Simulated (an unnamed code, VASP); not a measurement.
## Si: VASP beside the unnamed code

```
Si
1.0
    -2.33117    2.33117    1.30673
     2.33117   -2.33117    1.30673
     2.33117    2.33117   -1.30673
Si
2
Direct
  0.25000 0.75000 0.50000
  0.50000 0.50000 0.00000
```

Change from the starting cell: volume scaled by 0.95, PAW files.

Alike in both runs: task electric field gradients; functional r2SCAN; k mesh 16 × 16 × 16; occupations fermi-dirac, width 0.08 eV; no spin polarisation.

|  | VASP | unnamed code |
| --- | --- | --- |
| version | VASP 6.6.1 | unnamed code |
| potentials or method | VASP PAW PBE potentials, release 64 (Si) | PAW with the unnamed code's default frozen-core files, scalar-relativistic |
| plane-wave cutoff (eV) | 520 | 500 |
| valence electrons in the cell | 8 | 8 |

VASP gave:

| Property | Result |
| --- | --- |
| pressure (GPa) | 9.4 |
| traceless stress, the component that is largest in VASP (GPa) | -1.35 |
| size of Vzz on the site where it differs most (V/Å²) | 22.0 |

Which values does the unnamed code return?

Pressure (GPa): 9.6; traceless stress, the component that is largest in VASP (GPa): -1.47; size of Vzz on the site where it differs most (V/Å²): 21.6.

VASP's potentials were made for PBE, not for r2SCAN.

Run times:

- unnamed code: 13 s of wall time on 1 thread of an Intel Xeon Platinum 8259CL (Skylake/Cascade Lake), started by `dft run input.yaml --threads 1 --pin off --max-ram 2048MiB --backend cpu --events-out ev --progress --plain --runs-dir out`.

Each time is that of a single run on a host shared with other jobs, which can slow it. A time includes anything else that the run computed. The unnamed code was a development build.
